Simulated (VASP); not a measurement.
# MgO (Fm-3m) in VASP: vibrations by perturbation theory with LDA

Aim: the vibrations by perturbation theory of MgO with LDA.

Everything below comes from runs of VASP 6.6.1. Logs are shortened: lines on timing, memory, paths and dates and some standing lists are left out, and cuts for length are marked.

**1. The cell of the first run**

It takes space group Fm-3m (No. 225, cubic). The conventional cell has a = 4.249 Å, b = 4.249 Å, c = 4.249 Å, α = 90.00°, β = 90.00°, γ = 90.00°. Within 2.8 Å of Mg (site symmetry m-3m) lie 6 O at 2.12 Å. Within 2.8 Å of O (site symmetry m-3m) lie 6 Mg at 2.12 Å.

**2. Vibrations by perturbation theory, LDA**

Input file INCAR:

```
PREC = Accurate
ENCUT = 600
EDIFF = 1E-8
ISMEAR = 0
SIGMA = 0.01
LREAL = F
LASPH = T
NELM = 120
ALGO = Normal
ISIF = 2
LWAVE = F
LCHARG = T
GGA = CA
NBANDS = 11
IBRION = 8
NSW = 1
LEPSILON = T
GGA_COMPAT = F
```

Input file KPOINTS:

```
Automatic mesh
0
Gamma
  10 10 10
```

Input file POSCAR:

```
MgO
1.0
    0.0000000000      2.1245000000      2.1245000000
    2.1245000000      0.0000000000      2.1245000000
    2.1245000000      2.1245000000      0.0000000000
Mg O
1 1
Direct
    0.0000000000      0.0000000000      0.0000000000
    0.5000000000      0.5000000000      0.5000000000
```

Potentials or basis: VASP PAW LDA potentials, release 64 (Mg, O).

Started as:

```sh
$ cat potpaw_LDA.64/Mg/POTCAR potpaw_LDA.64/O/POTCAR > POTCAR
$ mpirun -np 1 vasp_std > vasp.out
```

OUTCAR:

```text
PREC = Accurate
   ENCUT = 600
   EDIFF = 1E-8
   ISMEAR = 0
   LREAL = F
   LASPH = T
   NELM = 120
   ISIF = 2
   GGA = CA
   IBRION = 8
   NSW = 1
   LEPSILON = T

 ion  position               nearest neighbor table
   1  0.000  0.000  0.000-   2 2.12   2 2.12   2 2.12   2 2.12   2 2.12   2 2.12
   2  0.500  0.500  0.500-   1 2.12   1 2.12   1 2.12   1 2.12   1 2.12   1 2.12

  LATTYP: Found a face centered cubic cell.
 ALAT       =     4.2490000000

  Lattice vectors:

 A1 = (   0.0000000000,   2.1245000000,   2.1245000000)
 A2 = (   2.1245000000,   0.0000000000,   2.1245000000)
 A3 = (   2.1245000000,   2.1245000000,   0.0000000000)

Analysis of symmetry for initial positions (statically):
=====================================================================
 Subroutine PRICEL returns:
 Original cell was already a primitive cell.

 Routine SETGRP: Setting up the symmetry group for a
 face centered cubic supercell.

 Subroutine GETGRP returns: Found 48 space group operations
 (whereof 48 operations were pure point group operations)
 out of a pool of 48 trial point group operations.

The static configuration has the point symmetry O_h .

Analysis of symmetry for dynamics (positions and initial velocities):
=====================================================================
 Subroutine PRICEL returns:
 Original cell was already a primitive cell.

 Routine SETGRP: Setting up the symmetry group for a
 face centered cubic supercell.

 Subroutine GETGRP returns: Found 48 space group operations
 (whereof 48 operations were pure point group operations)
 out of a pool of 48 trial point group operations.

The dynamic configuration has the point symmetry O_h .

 Subroutine INISYM returns: Found 48 space group operations
 (whereof 48 operations are pure point group operations),
 and found     1 'primitive' translations

----------------------------------------------------------------------------------------

[... 567 lines left out ...]

 MACROSCOPIC STATIC DIELECTRIC TENSOR (including local field effects in DFT)
 ------------------------------------------------------
           3.183473     0.000000     0.000000
           0.000000     3.183473     0.000000
           0.000000    -0.000000     3.183473
 ------------------------------------------------------

 PIEZOELECTRIC TENSOR (including local field effects)  for field in x, y, z        (e  Angst)
          XX          YY          ZZ          XY          YZ          ZX
  --------------------------------------------------------------------------------
  x     0.00000     0.00000     0.00000     0.00000     0.00000     0.00000
  y     0.00000     0.00000     0.00000     0.00000     0.00000     0.00000
  z     0.00000     0.00000     0.00000     0.00000     0.00000     0.00000

 PIEZOELECTRIC TENSOR (including local field effects)  for field in x, y, z        (C/m^2)
          XX          YY          ZZ          XY          YZ          ZX
  --------------------------------------------------------------------------------
  x     0.00000     0.00000     0.00000     0.00000     0.00000     0.00000
  y     0.00000     0.00000     0.00000     0.00000     0.00000     0.00000
  z     0.00000     0.00000     0.00000     0.00000     0.00000     0.00000

 BORN EFFECTIVE CHARGES (including local field effects) (in |e|, cummulative output)
 ---------------------------------------------------------------------------------
 ion    1
    1     1.97956     0.00000    -0.00000
    2     0.00000     1.97956    -0.00000
    3    -0.00000    -0.00000     1.97956
 ion    2
    1    -1.97956    -0.00000     0.00000
    2    -0.00000    -1.97956     0.00000
    3     0.00000     0.00000    -1.97956

 INTERNAL STRAIN TENSOR FOR ION    2 for displacements in x,y,z  (eV/Angst):
          X           Y           Z          XY          YZ          ZX
  --------------------------------------------------------------------------------
  x     0.00000     0.00000     0.00000     0.00000     0.00000     0.00000
  y     0.00000     0.00000     0.00000     0.00000     0.00000     0.00000
  z     0.00000     0.00000     0.00000     0.00000     0.00000     0.00000

 SECOND DERIVATIVES (NOT SYMMETRIZED)
 ------------------------------------
               1X          1Y          1Z          2X          2Y          2Z
  1X    -4.409898    0.000000    0.000000    4.409898    0.000000    0.000000
  1Y     0.000000   -4.409898    0.000000    0.000000    4.409898    0.000000
  1Z     0.000000    0.000000   -4.409898    0.000000    0.000000    4.409898
  2X     4.435695    0.000000    0.000000   -4.435695    0.000000    0.000000
  2Y     0.000000    4.435695    0.000000    0.000000   -4.435695    0.000000
  2Z     0.000000    0.000000    4.435695    0.000000    0.000000   -4.435695

 Eigenvectors and eigenvalues of the dynamical matrix
 ----------------------------------------------------

   1 f  =   10.587703 THz    66.524503 2PiTHz  353.167774 cm-1    43.787204 meV
             X         Y         Z           dx          dy          dz
      0.000000  0.000000  0.000000     0.000000    0.628950    0.000000
      2.124500  2.124500  2.124500     0.000000   -0.777446    0.000000
[... 21 lines left out ...]
   6 f/i=    0.015098 THz     0.094866 2PiTHz    0.503628 cm-1     0.062442 meV
             X         Y         Z           dx          dy          dz
      0.000000  0.000000  0.000000     0.000000    0.000000    0.777446
      2.124500  2.124500  2.124500     0.000000    0.000000    0.628950

--------------------------------------------------------------------------------------------------------

 MACROSCOPIC STATIC DIELECTRIC TENSOR IONIC CONTRIBUTION
 ------------------------------------------------------
           8.359974     0.000000    -0.000000
           0.000000     8.359974    -0.000000
          -0.000000    -0.000000     8.359974
 ------------------------------------------------------

 ELASTIC MODULI CONTR FROM IONIC RELAXATION (kBar)
 Direction    XX          YY          ZZ          XY          YZ          ZX
 --------------------------------------------------------------------------------
 XX           0.0000      0.0000      0.0000      0.0000      0.0000      0.0000
 YY           0.0000      0.0000      0.0000      0.0000      0.0000      0.0000
 ZZ           0.0000      0.0000      0.0000      0.0000      0.0000      0.0000
 XY           0.0000      0.0000      0.0000      0.0000      0.0000      0.0000
 YZ           0.0000      0.0000      0.0000      0.0000      0.0000      0.0000
 ZX           0.0000      0.0000      0.0000      0.0000      0.0000      0.0000
 --------------------------------------------------------------------------------

 PIEZOELECTRIC TENSOR IONIC CONTR  for field in x, y, z        (C/m^2)
          XX          YY          ZZ          XY          YZ          ZX
  --------------------------------------------------------------------------------
  x     0.00000     0.00000     0.00000     0.00000     0.00000     0.00000
  y     0.00000     0.00000     0.00000     0.00000     0.00000     0.00000
  z     0.00000     0.00000     0.00000     0.00000     0.00000     0.00000
```

OSZICAR:

```text
N       E                     dE             d eps       ncg     rms          rms(c)
DAV:   1     0.164332856701E+02    0.16433E+02   -0.49494E+03  1154   0.726E+02
DAV:   2    -0.142248872368E+02   -0.30658E+02   -0.29704E+02  1228   0.143E+02
[... 127 lines left out ...]
RMM:   5    -0.353030170311E+00    0.33497E-05   -0.43730E-06  3757   0.180E-02    0.145E-03
RMM:   6    -0.353027101210E+00    0.30691E-05   -0.39539E-08  3873   0.148E-03    0.829E-04
RMM:   7    -0.353022401943E+00    0.46993E-05   -0.12044E-08  3813   0.386E-04    0.459E-05
RMM:   8    -0.353022216303E+00    0.18564E-06   -0.10738E-08  3920   0.119E-04    0.172E-05
RMM:   9    -0.353022271201E+00   -0.54898E-07   -0.10786E-08  3914   0.889E-05    0.222E-06
RMM:  10    -0.353022271963E+00   -0.76254E-09   -0.10820E-08  3045   0.802E-05    0.545E-07
 Linear response finished
```

stdout:

```text
POSCAR found type information on POSCAR MgO
 POSCAR found :  2 types and       2 ions
 scaLAPACK will be used
 LDA part: xc-table for (Slater(with rela. corr.)+CA(PZ))
 , standard interpolation
 POSCAR, INCAR and KPOINTS ok, starting setup
 FFT: planning ... GRIDC
 FFT: planning ... GRID_SOFT
 FFT: planning ... GRID
[... 24 lines left out ...]
 Linear response to external field, progress :
  Direction:   3
 dielectric tensor                  component  3 :     0.041     0.246     3.183
 Linear response DOF=           2
 Linear response progress:
 first order change of Fermi-energy   0.53736E-02
 force on displaced ion       1 direction 1 :  -4.410   0.000   0.000
 Born effective charge ion    1 direction 1 :   1.979   0.000   0.000
 Linear response progress:
 first order change of Fermi-energy  -0.62883E-02
 force on displaced ion       2 direction 1 :  -4.436   0.000   0.000
 Born effective charge ion    2 direction 1 :  -1.980   0.000   0.000
 Born effective charges drift removed
 Linear response finished
```

Wall time 1.7 min (1 thread of Intel Xeon (Emerald Rapids), shared host); peak memory 0.2 GiB.

Results:

* Electronic dielectric tensor (diagonal): 3.18
* Born charges (mean of the diagonal): Mg +1.98; O -1.98 e
* Highest phonon frequency at Γ, LO-TO splitting left out: 353 cm⁻¹

Phonon frequencies in cm⁻¹ (negative: imaginary):
```csv
q point,frequencies
"(0.000, 0.000, 0.000)",-1 -1 -1 353 353 353
```

Electronic dielectric tensor:
```
3.18 0.00 0.00
0.00 3.18 0.00
0.00 0.00 3.18
```

Born effective charge tensors (e):
atom 1, Mg
```
1.98 0.00 0.00
0.00 1.98 0.00
0.00 0.00 1.98
```
atom 2, O
```
-1.98  0.00  0.00
 0.00 -1.98  0.00
 0.00  0.00 -1.98
```

Caveat: the cell stands under pressure or tension, which shifts response properties.
